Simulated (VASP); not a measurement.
Input of a VASP 6.6.1 run:

Contents of POSCAR:

```
CaO
1.0
    0.0000000000      2.3975501188      2.3975501188
    2.3975501188      0.0000000000      2.3975501188
    2.3975501188      2.3975501188      0.0000000000
Ca O
1 1
Direct
    0.0000000000      0.0000000000      0.0000000000
    0.5000000000      0.5000000000      0.5000000000
```

INCAR.step1

```
PREC = Accurate
ENCUT = 660
ISMEAR = 0
SIGMA = 0.01
LREAL = F
LASPH = T
NELM = 120
NBANDS = 15
GGA = PE
ALGO = Normal
EDIFF = 1E-5
LWAVE = T
LCHARG = F
GGA_COMPAT = F
```

Contents of INCAR.step2:

```
PREC = Accurate
ENCUT = 660
EDIFF = 1E-6
ISMEAR = 0
SIGMA = 0.01
LREAL = F
LASPH = T
NELM = 120
ALGO = Normal
ISIF = 2
LWAVE = F
LCHARG = F
METAGGA = R2SCAN
LMIXTAU = T
NBANDS = 15
ISTART = 1
GGA_COMPAT = F
```

The input KPOINTS:

```
Automatic mesh
0
Gamma
  2 2 2
```

Potentials or basis: VASP PAW PBE potentials, release 64 (Ca_sv, O).

Command:

```sh
$ cat potpaw_PBE.64/Ca_sv/POTCAR potpaw_PBE.64/O/POTCAR > POTCAR
$ cp INCAR.step1 INCAR
$ mpirun -np 1 vasp_std > vasp.out
$ cp INCAR.step2 INCAR
$ mpirun -np 1 vasp_std > vasp.out
```

Problem. What does it give for the pressure?

Solution. 2.5 GPa.

Problem. What does it give for the band gap on the k mesh?

Solution. 3.93 eV (least direct gap 4.31 eV).

Caveat: the k points lie up to 1.13 Å⁻¹ apart; the PAW data sets were made with another functional, which shifts forces and pressure a little. A k mesh can miss the band edges.

The r2SCAN single point behind this (2 atoms in its input) took 18 s of wall time on one MPI rank of Intel Xeon 8481C. The host was shared with other jobs.
